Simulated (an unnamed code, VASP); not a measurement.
# Cd: VASP beside the unnamed code

The input INCAR:

```
PREC = Accurate
ENCUT = 520
EDIFF = 1E-6
ISMEAR = 0
SIGMA = 0.1
LREAL = F
LASPH = T
NELM = 80
ALGO = Normal
ISIF = 2
LWAVE = F
LCHARG = T
GGA = PE
LELF = T
LVHAR = T
NBANDS = 45
```

Contents of KPOINTS:

```
Automatic mesh
0
Gamma
  4 4 4
```

Contents of POSCAR:

```
Cd
1.0
   -3.8719246400      3.8719246400      3.8719246400
    3.8719246400     -3.8719246400      3.8719246400
    3.8719246400      3.8719246400     -3.8719246400
Cd
6
Direct
    0.0000000000      0.1505630600      0.1505630600
    0.0000000000      0.8494369400      0.8494369400
    0.1505630600      0.0000000000      0.1505630600
    0.8494369400      0.0000000000      0.8494369400
    0.1505630600      0.1505630600      0.0000000000
    0.8494369400      0.8494369400      0.0000000000
```

Input for the unnamed code:

```yaml
crystal:
  lattice:
    - [-3.87192464, 3.87192464, 3.87192464]
    - [3.87192464, -3.87192464, 3.87192464]
    - [3.87192464, 3.87192464, -3.87192464]
  atoms:
    - { symbol: Cd, position: [0.0, 0.15056306, 0.15056306] }
    - { symbol: Cd, position: [0.0, 0.84943694, 0.84943694] }
    - { symbol: Cd, position: [0.15056306, 0.0, 0.15056306] }
    - { symbol: Cd, position: [0.84943694, 0.0, 0.84943694] }
    - { symbol: Cd, position: [0.15056306, 0.15056306, 0.0] }
    - { symbol: Cd, position: [0.84943694, 0.84943694, 0.0] }
basis:
  ecutwfc: 420
kpoints:
  mp_grid: { grid: [4, 4, 4] }
hamiltonian:
  xc: pbe
scf:
  occupations: { method: gaussian, width: 0.1 }
  lower_state_search: "off"
output:
  forces: true
  stress: true
  eigenvalues: true
```

Alike in both runs: task single point; functional PBE; k mesh 4 × 4 × 4; occupations gaussian, width 0.1 eV; no spin polarisation.

|  | VASP | unnamed code |
| --- | --- | --- |
| version | VASP 6.6.1 | unnamed code |
| potentials or method | VASP PAW PBE potentials, release 64 (Cd) | scalar-relativistic, plane waves, PAW |
| plane-wave cutoff (eV) | 520 | 420 |
| valence electrons in the cell | 72 | 120 |

|  | VASP | unnamed code | unnamed code less VASP |
| --- | --- | --- | --- |
| gap on the k mesh at the Fermi level (eV) | none | none | - |
| rms of the force components (eV/Å) | 116.804 | 116.449 | -0.3547 |

Atom by atom the forces differ by 0.355 eV/Å (rms over components). A gap of «none» marks a metal or a gap that the smearing closes. VASP's potentials hold 72 valence electrons a cell and the unnamed code's 120, so a difference there can come from the potentials and not from the codes.

Cost of the runs:

|  | VASP | unnamed code |
| --- | --- | --- |
| wall time | not given | 18 s |
| run on | 1 core | 1 thread |
| processor | virtual AMD Turin | Arm Neoverse N1 |
| launch command | `mpirun -np 1 vasp_std > vasp.out` | `dft run input.yaml --threads 1 --pin off --max-ram 2560MiB --backend cpu --events-out ev --progress --plain --runs-dir out` |

Each time is that of a single run on a host shared with other jobs, which can slow it. A time includes anything else that the run computed. The unnamed code was a development build.
